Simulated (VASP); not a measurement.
# TiAl3 (I4/mmm) in VASP: single point with PBE

Aim: the single point of TiAl3 with PBE.

Everything below comes from runs of VASP 6.6.1. Logs are shortened: lines on timing, memory, paths and dates and some standing lists are left out, and cuts for length are marked.

## Step 1: The cell of the first run

Symmetry: I4/mmm, No. 139, tetragonal system. Conventional cell: a = 3.975 Å, b = 3.975 Å, c = 9.032 Å, α = 90.00°, β = 90.00°, γ = 90.00°. Within 3.7 Å of Ti (site symmetry 4/mmm) lie 12 Al at 2.81 to 3.01 Å. Al (site symmetry 4/mmm) has 4 Ti at 2.81 Å and 8 Al at 3.01 Å within 3.7 Å. Within 3.7 Å of Al (site symmetry -4m2) lie 8 Al at 2.81 to 3.01 Å and 4 Ti at 3.01 Å.

## Step 2: Single point, PBE (Zr replaced by Ti, lengths x 0.983, strained)

INCAR reads:

```
  PREC = Accurate
  ENCUT = 520
  EDIFF = 1E-6
  ISMEAR = 0
  SIGMA = 0.1
  LREAL = F
  LASPH = T
  NELM = 100
  ALGO = Normal
  ISIF = 2
  LWAVE = F
  LCHARG = T
  GGA = PE
  LELF = T
  LVHAR = T
  NBANDS = 18
```

KPOINTS reads:

```
regular mesh
0
Gamma
  14 14 14
```

POSCAR reads:

```
TiAl3
1.0
   -1.9876433717      1.9876433717      4.5159048451
    1.9876433717     -1.9876433717      4.5159048451
    1.9876433717      1.9876433717     -4.5159048451
Ti Al
1 3
Direct
    0.0000000000      0.0000000000      0.0000000000
    0.5000000000      0.5000000000      0.0000000000
    0.7500000000      0.2500000000      0.5000000000
    0.2500000000      0.7500000000      0.5000000000
```

Potentials or basis: VASP PAW PBE potentials, release 64 (Ti_sv, Al).

Run with:

```
$ cat potpaw_PBE.64/Ti_sv/POTCAR potpaw_PBE.64/Al/POTCAR > POTCAR
$ mpirun -np 1 vasp_std > vasp.out
```

OUTCAR:

```text
PREC = Accurate
   ENCUT = 520
   EDIFF = 1E-6
   ISMEAR = 0
   LREAL = F
   LASPH = T
   NELM = 100
   ISIF = 2
   GGA = PE

 ion  position               nearest neighbor table
   1  0.000  0.000  0.000-   2 2.81   2 2.81   2 2.81   2 2.81   4 3.01   3 3.01   4 3.01   4 3.01
                             3 3.01   3 3.01   4 3.01   3 3.01
   2  0.500  0.500  0.000-   1 2.81   1 2.81   1 2.81   1 2.81   4 3.01   3 3.01   4 3.01   3 3.01
                             4 3.01   4 3.01   3 3.01   3 3.01
   3  0.750  0.250  0.500-   4 2.81   4 2.81   4 2.81   4 2.81   2 3.01   1 3.01   2 3.01   1 3.01
                             2 3.01   2 3.01   1 3.01   1 3.01
   4  0.250  0.750  0.500-   3 2.81   3 2.81   3 2.81   3 2.81   2 3.01   1 3.01   2 3.01   2 3.01
                             1 3.01   1 3.01   2 3.01   1 3.01

  LATTYP: Found a body centered tetragonal cell.
 ALAT       =     3.9752867434
 C/A-ratio  =     2.2719894873

  Lattice vectors:

 A1 = (  -1.9876433717,   1.9876433717,   4.5159048451)
 A2 = (   1.9876433717,  -1.9876433717,   4.5159048451)
 A3 = (   1.9876433717,   1.9876433717,  -4.5159048451)

Analysis of symmetry for initial positions (statically):
=====================================================================
 Subroutine PRICEL returns:
 Original cell was already a primitive cell.

 Routine SETGRP: Setting up the symmetry group for a
 body centered tetragonal supercell.

 Subroutine GETGRP returns: Found 16 space group operations
 (whereof 16 operations were pure point group operations)
 out of a pool of 16 trial point group operations.

The static configuration has the point symmetry D_4h.

Analysis of symmetry for dynamics (positions and initial velocities):
=====================================================================
 Subroutine PRICEL returns:
 Original cell was already a primitive cell.

 Routine SETGRP: Setting up the symmetry group for a
 body centered tetragonal supercell.

 Subroutine GETGRP returns: Found 16 space group operations
 (whereof 16 operations were pure point group operations)
 out of a pool of 16 trial point group operations.

The dynamic configuration has the point symmetry D_4h.

 Subroutine INISYM returns: Found 16 space group operations
 (whereof 16 operations are pure point group operations),
 and found     1 'primitive' translations

----------------------------------------------------------------------------------------

                                     Primitive cell

  volume of cell :      71.3644

  direct lattice vectors                    reciprocal lattice vectors
    -1.987643372  1.987643372  4.515904845     0.000000000  0.251554181  0.110719782
     1.987643372 -1.987643372  4.515904845     0.251554181  0.000000000  0.110719782
     1.987643372  1.987643372 -4.515904845     0.251554181  0.251554181  0.000000000

  length of vectors
     5.319290264  5.319290264  5.319290264     0.274842457  0.274842457  0.355751334

  position of ions in fractional coordinates (direct lattice)
     0.000000000  0.000000000  0.000000000
     0.500000000  0.500000000  0.000000000
     0.750000000  0.250000000  0.500000000
     0.250000000  0.750000000  0.500000000

  ion indices of the primitive-cell ions
   primitive index   ion index
                 1           1
                 2           2
                 3           3
                 4           4

----------------------------------------------------------------------------------------

 KPOINTS: regular mesh

Automatic generation of k-mesh.
 Grid dimensions read from file:
 generate k-points for:   14   14   14

 Generating k-lattice:

  Cartesian coordinates                     Fractional coordinates (reciprocal lattice)
     0.000000000  0.017968156  0.007908556     0.071428571 -0.000000000  0.000000000
     0.017968156  0.000000000  0.007908556    -0.000000000  0.071428571  0.000000000
     0.017968156  0.017968156  0.000000000     0.000000000  0.000000000  0.071428571

  Length of vectors
     0.019631604  0.019631604  0.025410810

  Shift w.r.t. Gamma in fractional coordinates (k-lattice)
     0.000000000  0.000000000  0.000000000

 Subroutine IBZKPT returns following result:
 ===========================================

 Found    244 irreducible k-points:

 Following reciprocal coordinates:
            Coordinates               Weight
  0.000000  0.000000  0.000000      1.000000
  0.071429  0.000000 -0.000000      8.000000
  0.142857  0.000000 -0.000000      8.000000
  0.214286  0.000000 -0.000000      8.000000
  0.285714  0.000000 -0.000000      8.000000
  0.357143  0.000000 -0.000000      8.000000
[... 16 lines left out ...]
  0.214286  0.142857 -0.000000     16.000000
  0.285714  0.142857 -0.000000     16.000000
 [... further k-points ...]
   k-points           NKPTS =    244   k-points in BZ     NKDIM =    244   number of bands    NBANDS=     18
   number of dos      NEDOS =    301   number of ions     NIONS =      4
   total plane-waves  NPLWV =  64000
   dimension x,y,z NGX =    40 NGY =   40 NGZ =   40
   dimension x,y,z NGXF=    80 NGYF=   80 NGZF=   80
   ions per type =               1   3
   NGX,Y,Z   is equivalent  to a cutoff of  12.50, 12.50, 12.50 a.u.
   NGXF,Y,Z  is equivalent  to a cutoff of  25.00, 25.00, 25.00 a.u.
 SYSTEM =  unknown system
   PREC   = accura    normal or accurate (medium, high low for compatibility)
   ISTART =      0    job   : 0-new  1-cont  2-samecut
   ICHARG =      2    charge: 1-file 2-atom 10-const
   ISPIN  =      1    spin polarized calculation?
   LNONCOLLINEAR =      F non collinear calculations
   LSORBIT =      F    spin-orbit coupling
   LASPH  =      T    aspherical Exc in radial PAW
   ENCUT  =  520.0 eV  38.22 Ry    6.18 a.u.   9.89  9.89  9.89*2*pi/ulx,y,z
   NELM   =    100;   NELMIN=  2; NELMDL= -5     # of ELM steps
   EDIFF  = 0.1E-05   stopping-criterion for ELM
   LREAL  =      F    real-space projection
   EDIFFG = 0.1E-04   stopping-criterion for IOM
   NSW    =      0    number of steps for IOM
   IBRION =     -1    ionic relax: 0-MD 1-quasi-New 2-CG
   NFREE  =      0    steps in history (QN), initial steepest desc. (CG)
   ISIF   =      2    stress and relaxation
   ISYM   =      2    0-nonsym 1-usesym 2-fastsym
   POTIM  = 0.5000    time-step for ionic-motion
   TEBEG  =    0.0;   TEEND  =   0.0 temperature during run
   PSTRESS=    0.0 pullay stress
   NELECT =      21.0000    total number of electrons
   NUPDOWN=      -1.0000    fix difference up-down
   EMIN   =  10.00;   EMAX   =-10.00  energy-range for DOS
   EFERMI =   0.00;   METHOD = LEGACY
   ISMEAR =     0;   SIGMA  =   0.10  broadening in eV -4-tet -1-fermi 0-gaus
   EFERMI_NEDOS =   21; number of points for ismear=-14 and -15
   IALGO  =     38    algorithm
   IMIX   =      4    mixing-type and parameters
     AMIX     =   0.40;   BMIX     =  1.00
     AMIX_MAG =   1.60;   BMIX_MAG =  1.00
  volume/ion in A,a.u.               =      17.84       120.40
  Fermi-wavevector in a.u.,A,eV,Ry     =   1.088898  2.057720 16.132424  1.185700
  Thomas-Fermi vector in A             =   2.225090
   LORBIT       =      0    0 simple, 1 ext, 2 COOP (PROOUT), +10 PAW based schemes
   GGA     = PE    functional components
   LHFCALC =     F    Hartree Fock is set to
   AEXX    =    0.0000 exact exchange contribution
   IVDW    =     0    specifies the selected vdW correction
   LEPSILON=     F    determine dielectric tensor
   LRPA    =     F    only Hartree local field effects (RPA)
 non-spin polarized calculation
 Gauss-broadening in eV      SIGMA  =   0.10
  energy-cutoff  :      520.00
  volume of cell :       71.36
 maximum number of plane-waves:      1948
   NGX = 19   NGY = 19   NGZ = 19

 number of electron      20.9999999 magnetization

 Free energy of the ion-electron system (eV)
  ---------------------------------------------------
  ext. energy  EPLUGINS =         0.00000000
  ---------------------------------------------------
  free energy    TOTEN  =       -20.41640071 eV

  energy without entropy =      -20.40687000  energy(sigma->0) =      -20.41163535

 E-fermi :   7.0848     XC(G=0): -10.2763

 val. band max:        7.0847360081   @ k =  -0.2143   0.2143   0.2143
 cond. band min:       7.0874423054   @ k =  -0.4286  -0.4286   0.2857
 fundamental gap:      0.0027062973
 Fermi energy:         7.0847536850

 k-point     1 :       0.0000    0.0000    0.0000
  band No.  band energies     occupation
      1     -49.7232      2.00000
      2     -26.0079      2.00000
      3     -26.0079      2.00000
      4     -25.9418      2.00000
      5      -2.3599      2.00000
      6       4.2018      2.00000
[... 10 lines left out ...]
     17      10.3062      0.00000
     18      10.3062      0.00000

 k-point     2 :       0.0714    0.0000   -0.0000
  band No.  band energies     occupation
      1     -49.7232      2.00000
      2     -26.0086      2.00000
      3     -26.0078      2.00000
      4     -25.9417      2.00000
      5      -2.3017      2.00000
      6       3.9667      2.00000
[... 10 lines left out ...]
     17      10.3315      0.00000
     18      10.7311      0.00000

 k-point     3 :       0.1429    0.0000   -0.0000
  band No.  band energies     occupation
      1     -49.7231      2.00000
      2     -26.0108      2.00000
      3     -26.0077      2.00000
      4     -25.9416      2.00000
      5      -2.1280      2.00000
      6       3.6483      2.00000
[... 10 lines left out ...]
     17      10.4500      0.00000
     18      11.5709      0.00000

 k-point     4 :       0.2143    0.0000   -0.0000
  band No.  band energies     occupation
      1     -49.7230      2.00000
      2     -26.0140      2.00000
      3     -26.0074      2.00000
      4     -25.9414      2.00000
      5      -1.8409      2.00000
      6       3.2905      2.00000
[... 10 lines left out ...]
     17      10.7802      0.00000
     18      12.1486      0.00000

 k-point     5 :       0.2857    0.0000   -0.0000
  band No.  band energies     occupation
      1     -49.7228      2.00000
      2     -26.0175      2.00000
      3     -26.0072      2.00000
      4     -25.9412      2.00000
      5      -1.4443      2.00000
      6       2.7184      2.00000
[... 10 lines left out ...]
     17      11.3174      0.00000
     18      12.0358      0.00000

 k-point     6 :       0.3571    0.0000   -0.0000
  band No.  band energies     occupation
      1     -49.7227      2.00000
      2     -26.0207      2.00000
      3     -26.0069      2.00000
      4     -25.9411      2.00000
      5      -0.9447      2.00000
      6       1.9463      2.00000
[... 10 lines left out ...]
     17      11.3653      0.00000
     18      12.1775      0.00000

 k-point     7 :       0.4286    0.0000   -0.0000
  band No.  band energies     occupation
      1     -49.7226      2.00000
      2     -26.0229      2.00000
      3     -26.0068      2.00000
      4     -25.9409      2.00000
      5      -0.3552      2.00000
      6       1.1520      2.00000
[... 10 lines left out ...]
     17      11.0893      0.00000
     18      12.1188      0.00000

 k-point     8 :       0.5000    0.0000   -0.0000
  band No.  band energies     occupation
      1     -49.7226      2.00000
      2     -26.0237      2.00000
      3     -26.0067      2.00000
      4     -25.9409      2.00000
      5       0.1640      2.00000
      6       0.5599      2.00000
[... 10 lines left out ...]
     17      10.9966      0.00000
     18      11.7411      0.00000
[... 229 lines left out ...]
     17      10.8355      0.00000
     18      11.9199      0.00000

 k-point    20 :      -0.1429    0.0714    0.0000
  band No.  band energies     occupation
      1     -49.7231      2.00000
      2     -26.0108      2.00000
      3     -26.0084      2.00000
      4     -25.9415      2.00000
      5      -2.1071      2.00000
      6       4.0504      2.00000
[... 10 lines left out ...]
     17      10.6573      0.00000
     18      11.6827      0.00000

 k-point    21 :      -0.0714    0.0714    0.0000
  band No.  band energies     occupation
      1     -49.7232      2.00000
      2     -26.0086      2.00000
      3     -26.0085      2.00000
      4     -25.9416      2.00000
      5      -2.2622      2.00000
      6       4.2833      2.00000
[... 10 lines left out ...]
     17      10.4933      0.00000
     18      10.9112      0.00000

 k-point    22 :       0.1429    0.1429   -0.0000
  band No.  band energies     occupation
      1     -49.7230      2.00000
      2     -26.0107      2.00000
      3     -26.0105      2.00000
      4     -25.9415      2.00000
      5      -1.8259      2.00000
      6       3.0329      2.00000
[... 10 lines left out ...]
     17      11.4634      0.00000
     18      11.5268      0.00000

 k-point    23 :       0.2143    0.1429   -0.0000
  band No.  band energies     occupation
      1     -49.7228      2.00000
      2     -26.0137      2.00000
      3     -26.0103      2.00000
      4     -25.9413      2.00000
      5      -1.5074      2.00000
      6       2.7961      2.00000
[... 10 lines left out ...]
     17      11.0888      0.00000
     18      11.9904      0.00000

 k-point    24 :       0.2857    0.1429   -0.0000
  band No.  band energies     occupation
      1     -49.7227      2.00000
      2     -26.0172      2.00000
      3     -26.0101      2.00000
      4     -25.9411      2.00000
      5      -1.0830      2.00000
      6       2.4639      2.00000
[... 10 lines left out ...]
     17      11.1392      0.00000
     18      12.1719      0.00000

 [... further k-points ...]

------------------------ aborting loop because EDIFF is reached ----------------------------------------

  FORCE on cell =-STRESS in cart. coord.  units (eV):
  Direction    XX          YY          ZZ          XY          YZ          ZX
  --------------------------------------------------------------------------------------
  -------------------------------------------------------------------------------------
  Total       -4.0290384     -4.0290384     -4.5616332      0.0000000      0.0000000      0.0000000
  in kB      -90.4545217    -90.4545217   -102.4116213      0.0000000      0.0000000      0.0000000
  external PRESSURE =     -94.4402216 kB  Pullay stress =       0.0000000 kB

 VOLUME and BASIS-vectors are now :
 -----------------------------------------------------------------------------
  energy-cutoff  :      520.00
  volume of cell :       71.36
      direct lattice vectors                 reciprocal lattice vectors
    -1.987643372  1.987643372  4.515904845     0.000000000  0.251554181  0.110719782
     1.987643372 -1.987643372  4.515904845     0.251554181  0.000000000  0.110719782
     1.987643372  1.987643372 -4.515904845     0.251554181  0.251554181  0.000000000

 POSITION                                       TOTAL-FORCE (eV/Angst)
 -----------------------------------------------------------------------------------
      0.00000      0.00000      0.00000        -0.000000      0.000000      0.000000
      0.00000      0.00000      4.51590        -0.000000      0.000000      0.000000
      0.00000      1.98764      2.25795         0.000000     -0.000000     -0.000000
      1.98764      0.00000      2.25795        -0.000000      0.000000     -0.000000
 -----------------------------------------------------------------------------------
    total drift:                               -0.000000     -0.000000     -0.000000

  FREE ENERGIE OF THE ION-ELECTRON SYSTEM (eV)
  ---------------------------------------------------
  free  energy   TOTEN  =       -20.4164007133 eV

  energy  without entropy=      -20.4068699952  energy(sigma->0) =      -20.41163535
```

Run time: 5.7 min. Hardware: 1 thread of Intel Xeon Platinum 8488C (Sapphire Rapids), shared host; peak memory 0.45 GiB.

Results:

```yaml
Free_energy: -20.4164 eV
Pressure: -9.4 GPa
```

Caveat: the cell differs from its parent crystal (Zr replaced by Ti, lengths x 0.983, strained).
